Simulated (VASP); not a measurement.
The system is Si2Ni.

```xyz
3
Lattice="0.0000 2.6209 2.6209 2.6209 0.0000 2.6209 2.6209 2.6209 0.0000" Properties=species:S:1:pos:R:3 pbc="T T T"
Si    1.3104    1.3104    1.3104
Si    3.9313    3.9313    3.9313
Ni    0.0000    0.0000    0.0000
```

Base run:

| Quantity | Value |
| --- | --- |
| Program | VASP 6.6.1 |
| Functional | LDA |
| Potentials or basis | VASP PAW LDA potentials, release 64 (Si, Ni) |
| Cutoff | 520 eV |
| k mesh | 14 × 14 × 14 |
| Occupations | gaussian, width 0.15 eV |
| Spin | collinear spin, ferromagnetic start |
| Starting moments | [0.0, 0.0, 0.5] μB |
| Fixed moment | 0.5 μB |

Its results: pressure 13.5 GPa; site moments Si +0.07; Ni +0.24 μB.

Problem. The run is repeated on the same cell with these changes: fixed moment from 0.5 μB to 0.875 μB; moments at the start from [0.0, 0.0, 0.5] to [0.0, 0.0, 0.88]. What comes out?

Solution. Pressure 16.1 GPa; site moments Si +0.11; Ni +0.40 μB.

Caveats: the cell stands under pressure; the total moment is fixed, so each spin has its own Fermi level and the state may be an excited one.

Of two timed runs behind this (LDA single point; inputs of 3 atoms), the shorter took 63 s of wall time and the longer 68 s, on one MPI rank of Intel Xeon 6975P-C (Granite Rapids). Launch command: `mpirun -np 1 vasp_std > vasp.out`. The hosts were shared, so the times are rough.
